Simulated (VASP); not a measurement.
A run of VASP 6.6.1 is set up as follows.

File POSCAR:

```
Si3N4
1.0
    7.6170000000      0.0000000000      0.0000000000
   -3.8085000000      6.5965155006      0.0000000000
    0.0000000000      0.0000000000      2.9134000000
Si N
6 8
Direct
    0.1756793705      0.7697041350      0.2500000000
    0.4059752354      0.1756793705      0.7500000000
    0.2302958650      0.4059752354      0.2500000000
    0.8243206295      0.2302958650      0.7500000000
    0.5940247646      0.8243206295      0.2500000000
    0.7697041350      0.5940247646      0.7500000000
    0.3333333333      0.6666666667      0.2500000000
    0.6666666667      0.3333333333      0.7500000000
    0.3303818688      0.0316263574      0.2500000000
    0.2987555114      0.3303818688      0.7500000000
    0.9683736426      0.2987555114      0.2500000000
    0.6696181312      0.9683736426      0.7500000000
    0.7012444886      0.6696181312      0.2500000000
    0.0316263574      0.7012444886      0.7500000000
```

File INCAR.step1:

```
SYSTEM = Si3N4
PREC = Accurate
ENCUT = 660
ISMEAR = -1
SIGMA = 0.01
LREAL = .FALSE.
LASPH = .TRUE.
NELM = 120
NBANDS = 45
GGA = PE
ALGO = Normal
EDIFF = 1E-5
LWAVE = .TRUE.
LCHARG = .FALSE.
GGA_COMPAT = .FALSE.
```

The input INCAR.step2:

```
SYSTEM = Si3N4
PREC = Accurate
ENCUT = 660
EDIFF = 1E-6
ISMEAR = -1
SIGMA = 0.01
LREAL = .FALSE.
LASPH = .TRUE.
NELM = 120
ALGO = Normal
ISIF = 2
LWAVE = .FALSE.
LCHARG = .FALSE.
METAGGA = R2SCAN
LMIXTAU = .TRUE.
NBANDS = 45
ISTART = 1
GGA_COMPAT = .FALSE.
```

File KPOINTS:

```
Automatic mesh
0
G
  4 4 9
  0 0 0
```

Potentials or basis: VASP PAW PBE potentials, release 64 (Si, N).

Launch:

```sh
$ cat potpaw_PBE.64/Si/POTCAR potpaw_PBE.64/N/POTCAR > POTCAR
$ cp INCAR.step1 INCAR
$ mpirun -np 1 vasp_std > vasp.out
$ cp INCAR.step2 INCAR
$ mpirun -np 1 vasp_std > vasp.out
```

Problem. Estimate the pressure.

Solution. -1.5 GPa.

Problem. What does it give for the band gap on the k mesh?

Solution. 4.97 eV (least direct gap 5.16 eV).

Stress tensor (GPa, compression positive):
```
-1.27  0.00  0.00
 0.00 -1.27  0.00
 0.00  0.00 -1.93
```

Caveat: the PAW data sets were made with another functional, which shifts forces and pressure a little. A k mesh can miss the band edges.

Timing: the r2SCAN single point behind this (14 atoms in its input) took 19 min of wall time on one MPI rank of virtual AMD Turin. The host was shared with other jobs, which can slow a run.
